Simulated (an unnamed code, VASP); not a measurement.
**Two plane-wave programs on Hf2Si**

Contents of POSCAR:

```
Hf2Si
1.0
   -3.2558375624      3.2671089426      2.5817996185
    3.2696721442     -3.3036578502      2.6456923626
    3.2288684760      3.2766887639     -2.6281483337
Hf Si
4 2
Direct
    0.8375838124      0.6477639333      0.5011960718
    0.3444512279      0.8354640466      0.1810520348
    0.1611596586      0.3447014338      0.4963448871
    0.6450144328      0.1585558437      0.8048570565
    0.7609973863      0.7628270325      0.0135526970
    0.2570214359      0.2521287571     -0.0085572422
```

INCAR.step1

```
SYSTEM = Hf2Si
PREC = Accurate ; ENCUT = 520
ISMEAR = 0 ; SIGMA = 0.1
LREAL = .False. ; LASPH = .True.
NELM = 100 ; NBANDS = 33
GGA = PE ; ALGO = Normal
EDIFF = 1E-4 ; LWAVE = .True.
LCHARG = .False.
```

INCAR.step2

```
SYSTEM = Hf2Si
PREC = Accurate ; ENCUT = 520
EDIFF = 1E-6 ; ISMEAR = 0
SIGMA = 0.1 ; LREAL = .False.
LASPH = .True. ; NELM = 100
ALGO = Normal ; ISIF = 2
LWAVE = .False. ; LCHARG = .False.
METAGGA = R2SCAN ; LMIXTAU = .True.
NBANDS = 33 ; ISTART = 1
```

KPOINTS

```
Automatic mesh
0
Gamma
  2 2 2
  0 0 0
```

Input for the unnamed code:

```yaml
crystal:
  lattice:
    - [-3.2558375624, 3.2671089426, 2.5817996185]
    - [3.2696721442, -3.3036578502, 2.6456923626]
    - [3.228868476, 3.2766887639, -2.6281483337]
  atoms:
    - { symbol: Hf, position: [0.8375838124, 0.6477639333, 0.5011960718] }
    - { symbol: Hf, position: [0.3444512279, 0.8354640466, 0.1810520348] }
    - { symbol: Hf, position: [0.1611596586, 0.3447014338, 0.4963448871] }
    - { symbol: Hf, position: [0.6450144328, 0.1585558437, 0.8048570565] }
    - { symbol: Si, position: [0.7609973863, 0.7628270325, 0.013552697] }
    - { symbol: Si, position: [0.2570214359, 0.2521287571, -0.0085572422] }
basis:
  ecutwfc: 500
kpoints:
  mp_grid: { grid: [2, 2, 2] }
hamiltonian:
  xc: r2scan
scf:
  occupations: { method: gaussian, width: 0.1 }
output:
  forces: true
  stress: true
  eigenvalues: true
```

Change from the starting cell: kmesh displaced: [2, 2, 2] Gamma-centred.

Alike in both runs: task single point; functional r2SCAN; k mesh 2 × 2 × 2; occupations gaussian, width 0.1 eV; no spin polarisation.

|  | VASP | unnamed code |
| --- | --- | --- |
| version | VASP 6.6.1 | unnamed code |
| potentials or method | VASP PAW PBE potentials, release 64 (Hf_pv, Si), cutoff 520 eV | scalar-relativistic, plane waves, PAW |
| valence electrons in the cell | 48 | 112 |

```tsv
	VASP	unnamed code	unnamed code less VASP
gap on the k mesh at the Fermi level (eV)	none	none	-
pressure (GPa)	-0.3	0.2	+0.48
traceless stress, the component that is largest in VASP (GPa)	-3.62	-3.60	+0.023
rms of the force components (eV/Å)	0.400	0.401	+0.0008
```

VASP's potentials were made for PBE, not for r2SCAN. Atom by atom the forces differ by 0.004 eV/Å (rms over components). A gap of «none» marks a metal or a gap that the smearing closes. VASP's potentials hold 48 valence electrons a cell and the unnamed code's 112, so a difference there can come from the potentials and not from the codes.

The k mesh is coarse, so the values compare programs but aren't converged. Neither program's run includes spin-orbit coupling.

Run times:

- unnamed code: 17 s of wall time on 1 thread of a virtual AMD Turin (Zen 5), started by `dft run input.yaml --threads 1 --pin off --max-ram 2560MiB --backend cpu --events-out ev --progress --plain --runs-dir out`.

Each run was timed once on a host shared with other jobs, which can slow it. A time includes anything else that the run computed. The unnamed code was a development build.
